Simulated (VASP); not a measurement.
# Na (Im-3m) in VASP: notebook, part 2 of 2

VASP 6.6.1. The steps go on from the part before.

**3. Relaxation of cell and atoms, PBE, target pressure 5.1 GPa, at which the enthalpy is minimised**

The input, INCAR:

```
SYSTEM = Na
PREC = Accurate
ENCUT = 600
EDIFF = 1E-6
ISMEAR = -1
SIGMA = 0.1
LREAL = .FALSE.
LASPH = .TRUE.
NELM = 80
ALGO = Normal
ISIF = 3
LWAVE = .FALSE.
LCHARG = .FALSE.
GGA = PE
IBRION = 2
NSW = 32
EDIFFG = -0.005
PSTRESS = 51.0
```

The input, KPOINTS:

```
regular mesh
0
G
  14 14 14
  0 0 0
```

The input, POSCAR:

```
Na
1.0
   -1.8703938850      1.8703938850      1.8703938850
    1.8703938850     -1.8703938850      1.8703938850
    1.8703938850      1.8703938850     -1.8703938850
Na
1
Direct
    0.0000000000      0.0000000000      0.0000000000
```

Potentials or basis: VASP PAW PBE potentials, release 64 (Na_pv).

Command:

```
$ cat potpaw_PBE.64/Na_pv/POTCAR > POTCAR
$ mpirun -np 1 vasp_std > vasp.out
```

OUTCAR:

```text
SYSTEM = Na
   PREC = Accurate
   ENCUT = 600
   EDIFF = 1E-6
   ISMEAR = -1
   LREAL = .FALSE.
   LASPH = .TRUE.
   NELM = 80
   ISIF = 3
   GGA = PE
   IBRION = 2
   NSW = 32
   EDIFFG = -0.005
   PSTRESS = 51.0

 ion  position               nearest neighbor table
   1  0.000  0.000  0.000-

  LATTYP: Found a body centered cubic cell.
 ALAT       =     3.7407877700

  Lattice vectors:

 A1 = (  -1.8703938850,   1.8703938850,   1.8703938850)
 A2 = (   1.8703938850,  -1.8703938850,   1.8703938850)
 A3 = (   1.8703938850,   1.8703938850,  -1.8703938850)

Analysis of symmetry for initial positions (statically):
=====================================================================
 Subroutine PRICEL returns:
 Original cell was already a primitive cell.

 Routine SETGRP: Setting up the symmetry group for a
 body centered cubic supercell.

 Subroutine GETGRP returns: Found 48 space group operations
 (whereof 48 operations were pure point group operations)
 out of a pool of 48 trial point group operations.

The static configuration has the point symmetry O_h .

Analysis of symmetry for dynamics (positions and initial velocities):
=====================================================================
 Subroutine PRICEL returns:
 Original cell was already a primitive cell.

 Routine SETGRP: Setting up the symmetry group for a
 body centered cubic supercell.

 Subroutine GETGRP returns: Found 48 space group operations
 (whereof 48 operations were pure point group operations)
 out of a pool of 48 trial point group operations.

The dynamic configuration has the point symmetry O_h .

 Subroutine INISYM returns: Found 48 space group operations
 (whereof 48 operations are pure point group operations),
 and found     1 'primitive' translations

----------------------------------------------------------------------------------------

                                     Primitive cell
[... 119 lines left out ...]
   LRPA    =     F    only Hartree local field effects (RPA)
 conjugate gradient relaxation of ions
 non-spin polarized calculation
  energy-cutoff  :      600.00
  volume of cell :       26.17
 maximum number of plane-waves:       911
 NGX is ok and might be reduce to    28
   NGX = 13   NGY = 13   NGZ = 13

--------------------------------------- Ionic step        1  -------------------------------------------

 number of electron       6.9999995 magnetization

 Free energy of the ion-electron system (eV)
  ---------------------------------------------------
  ext. energy  EPLUGINS =         0.00000000
  ---------------------------------------------------
  free energy    TOTEN  =        -1.18691646 eV

  energy without entropy =       -1.17388036  energy(sigma->0) =       -1.18039841

------------------------ aborting loop because EDIFF is reached ----------------------------------------

  FORCE on cell =-STRESS in cart. coord.  units (eV):
  Direction    XX          YY          ZZ          XY          YZ          ZX
  --------------------------------------------------------------------------------------
  -------------------------------------------------------------------------------------
  Total        0.8242644      0.8242644      0.8242644      0.0000000     -0.0000000      0.0000000
  in kB       50.4565890     50.4565890     50.4565890      0.0000000     -0.0000000      0.0000000
  external PRESSURE =      -0.5434110 kB  Pullay stress =      51.0000000 kB
[... 61 lines left out ...]
--------------------------------------- Ionic step        3  -------------------------------------------

 number of electron       6.9999995 magnetization

 Free energy of the ion-electron system (eV)
  ---------------------------------------------------
  ext. energy  EPLUGINS =         0.00000000
  ---------------------------------------------------
  free energy    TOTEN  =        -1.18644406 eV

  energy without entropy =       -1.17341138  energy(sigma->0) =       -1.17992772

 E-fermi :   1.5481     XC(G=0):  -7.4900

 val. band max:        1.5016533542   @ k =  -0.3571   0.4286   0.1429
 cond. band min:       1.5998838897   @ k =   0.3571   0.0714   0.0714
 fundamental gap:      0.0982305355
 Fermi energy:         1.5480559241

 k-point     1 :       0.0000    0.0000    0.0000
  band No.  band energies     occupation
      1     -23.1768      2.00000
      2     -23.1768      2.00000
      3     -23.1768      2.00000
      4      -2.5416      2.00000
      5      15.7328      0.00000
      6      15.7328      0.00000
      7      15.7328      0.00000
[... 221 lines left out ...]
 k-point    24 :       0.3571    0.2857    0.0000
  band No.  band energies     occupation
      1     -23.2646      2.00000
      2     -23.2463      2.00000
      3     -23.1907      2.00000
      4       3.5690      0.00000
      5       4.1516      0.00000
      6       5.9888      0.00000
      7      11.8077      0.00000

 [... further k-points ...]

------------------------ aborting loop because EDIFF is reached ----------------------------------------

  FORCE on cell =-STRESS in cart. coord.  units (eV):
  Direction    XX          YY          ZZ          XY          YZ          ZX
  --------------------------------------------------------------------------------------
  -------------------------------------------------------------------------------------
  Total        0.8363191      0.8363191      0.8363191      0.0000000      0.0000000     -0.0000000
  in kB       51.2233847     51.2233847     51.2233847      0.0000000      0.0000000     -0.0000000
  external PRESSURE =       0.2233847 kB  Pullay stress =      51.0000000 kB
[... 20 lines left out ...]
  energy  without entropy=       -1.1734113826  energy(sigma->0) =       -1.17992772

  enthalpy is  TOTEN    =        -0.3537721173 eV   P V=        0.8326719380

 reached required accuracy - stopping structural energy minimisation
```

OSZICAR:

```text
N       E                     dE             d eps       ncg     rms          rms(c)
DAV:   1     0.204896247119E+02    0.20490E+02   -0.43722E+03  1456   0.102E+03
DAV:   2    -0.829249764716E+00   -0.21319E+02   -0.21308E+02  1533   0.141E+02
DAV:   3    -0.118727254134E+01   -0.35802E+00   -0.35802E+00  1827   0.260E+01
[... 13 lines left out ...]
       N       E                     dE             d eps       ncg     rms          rms(c)
DAV:   1    -0.118646424657E+01   -0.62432E-03   -0.66374E-04  1456   0.602E-01    0.310E-02
DAV:   2    -0.118644906751E+01    0.15179E-04   -0.18899E-05  1470   0.985E-02    0.156E-02
DAV:   3    -0.118644443131E+01    0.46362E-05   -0.88324E-06  1470   0.643E-02    0.159E-03
DAV:   4    -0.118644405531E+01    0.37600E-06   -0.31842E-07   749   0.139E-02
   3 F= -.35377212E+00 E0= -.34725578E+00  d E =0.276923E-05
```

CONTCAR:

```text
Na
   1.00000000000000
    -1.8700423757130180    1.8700423757130180    1.8700423757130180
     1.8700423757130180   -1.8700423757130180    1.8700423757130180
     1.8700423757130180    1.8700423757130180   -1.8700423757130180
  Na
     1
Direct
     0.0000000000000000    0.0000000000000000    0.0000000000000000

  0.00000000E+00  0.00000000E+00  0.00000000E+00
```

Run time: 44 s. Hardware: 1 thread of Intel Xeon Platinum 8259CL at 2.50GHz (Skylake/Cascade Lake), shared host; peak memory 0.15 GiB.

Results:

| Property | Result |
| --- | --- |
| Free energy | -1.1864 eV |
| Relaxed volume | 26.16 Å³/atom |
| Relaxed cell | a = 3.239 Å, b = 3.239 Å, c = 3.239 Å, α = 109.47°, β = 109.47°, γ = 109.47° |
| Space group after relaxing (to 0.05 Å) | Im-3m (No. 229) |
| Energy change on relaxing (the enthalpy is what falls) | +0.5 meV/atom |
| Ionic steps | 3 |
| Pressure after relaxing | 5.1 GPa |

Step by step:
```
step  energy change (eV)  largest force (eV/Å)  pressure (GPa)  volume (Å³)
   1              0.0000                0.0000            5.05        26.17
   2              0.0011                0.0000            5.17        26.14
   3              0.0005                0.0000            5.12        26.16
```

Final structure:
```
CELL_PARAMETERS angstrom
-1.87004 1.87004 1.87004
1.87004 -1.87004 1.87004
1.87004 1.87004 -1.87004
ATOMIC_POSITIONS crystal
Na 0.00000 0.00000 0.00000
```

Caveat: the cell is relaxed towards a set pressure, so the enthalpy falls and the energy may rise.
